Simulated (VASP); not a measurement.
## AlN: single point with PBE

The system is AlN.

```
Al N
1.0
     3.29235    0.00000    0.00000
    -1.64617    2.85126    0.00000
     0.00000    0.00000    4.13696
Al N
2 2
Direct
  0.33333 0.66667 0.25000
  0.66667 0.33333 0.75000
  0.66667 0.33333 0.25000
  0.33333 0.66667 0.75000
```

| Quantity | Value |
| --- | --- |
| Program | VASP 6.6.1 |
| Task | single point |
| Functional | PBE |
| Potentials or basis | VASP PAW PBE potentials, release 64 (Al, N) |
| Cutoff | 600 eV |
| k mesh | 9 × 9 × 6 |
| Occupations | gaussian, width 0.01 eV |
| Spin | no spin polarisation |

```
Pressure               : 5.0 GPa
Band gap on the k mesh : 3.47 eV, direct
```

Stress tensor (GPa, compression positive):
```
4.89 0.00 0.00
0.00 4.89 0.00
0.00 0.00 5.17
```

Levels at points of the mesh, in eV from the valence-band top:
| k point | band 5 | band 6 | band 7 | band 8 | band 9 | band 10 | band 11 | band 12 |
| --- | --- | --- | --- | --- | --- | --- | --- | --- |
| (0.00, 0.00, 0.00) | -3.33 | -1.62 | -1.62 | 0.00 | 3.47 | 4.60 | 8.36 | 8.36 |
| (0.00, 0.00, 0.50) | -2.52 | -2.52 | -2.52 | -2.52 | 5.83 | 5.83 | 8.52 | 8.52 |

It took 22 s on 1 thread of AMD EPYC 9R14 (Zen 4) (shared host), peak memory 0.14 GiB.

As with any semilocal functional, this PBE gap is likely too small.
